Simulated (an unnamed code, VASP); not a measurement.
Two plane-wave programs on TiO2

INCAR

```
SYSTEM = TiO2
ALGO = Normal
DIPOL = 0.5 0.5 0.500
EDIFF = 1E-6
ENCUT = 520
GGA = PE
GGA_COMPAT = .FALSE.
IDIPOL = 3
ISIF = 2
ISMEAR = 0
IVDW = 12
LASPH = .TRUE.
LCHARG = .FALSE.
LDIPOL = .TRUE.
LREAL = .FALSE.
LWAVE = .FALSE.
NBANDS = 19
NELM = 120
NELMDL = -8
PREC = Accurate
SIGMA = 0.02
```

File KPOINTS:

```
k-points
0
G
  9 9 1
  0 0 0
```

File POSCAR:

```
TiO2
1.0
    2.8780000000      0.0000000000      0.0000000000
   -1.4390000000      2.4924211121      0.0000000000
    0.0000000000      0.0000000000     32.0000000000
Ti O
1 2
Direct
    0.0000000000      0.0000000000      0.5000000000
    0.3333333333      0.6666666667      0.5315937500
    0.6666666667      0.3333333333      0.4684062500
```

Input for the unnamed code:

```yaml
crystal:
  lattice:
    - [2.878, 0.0, 0.0]
    - [-1.439, 2.4924211121, 0.0]
    - [0.0, 0.0, 32.0]
  atoms:
    - { symbol: Ti, position: [0.0, 0.0, 0.5] }
    - { symbol: O, position: [0.3333333333, 0.6666666667, 0.53159375] }
    - { symbol: O, position: [0.6666666667, 0.3333333333, 0.46840625] }
  periodic: [true, true, false]
basis:
  ecutwfc: 420
kpoints:
  mp_grid: { grid: [9, 9, 1] }
hamiltonian:
  xc: pbe
  pseudopotentials: { kind: paw, paw: { folder: soft_1 } }
  dispersion: d3bj
scf:
  occupations: { method: gaussian, width: 0.02 }
output:
  forces: true
  stress: true
  eigenvalues: true
```

Alike in both runs: task single point; functional PBE; dispersion D3(BJ); k mesh 9 × 9 × 1; occupations gaussian, width 0.02 eV; no spin polarisation.

```csv
,VASP,unnamed code
version,VASP 6.6.1,unnamed code
potentials or method,"VASP PAW PBE potentials, release 64 (Ti_sv, O), cutoff 520 eV","scalar-relativistic, plane waves, PAW"
valence electrons in the cell,24,24
```

|  | VASP | unnamed code | unnamed code less VASP |
| --- | --- | --- | --- |
| gap on the k mesh at the Fermi level (eV) | 3.01 | 3.03 | +0.017 |
| least direct gap on the mesh (eV) | 3.01 | 3.03 | +0.017 |
| rms of the force components (eV/Å) | 0.028 | 0.004 | -0.0241 |

Atom by atom the forces differ by 0.032 eV/Å (rms over components).

Cost of the runs:

|  | unnamed code | VASP |
| --- | --- | --- |
| wall time | 2.1 s | not given |
| run on | 1 thread | 1 core |
| processor | Intel Xeon 6975P-C (Granite Rapids) | Intel Xeon 6975P-C (Granite Rapids) |
| launch command | `dft run input.yaml --threads 1 --pin off --max-ram 3072MiB --backend cpu --events-out ev --progress --plain --runs-dir out` | `mpirun -np 1 vasp_std > vasp.out` |

Each time is that of a single run on a shared host, so it is rough. A run may also have computed things that aren't shown. The unnamed code was a development build.
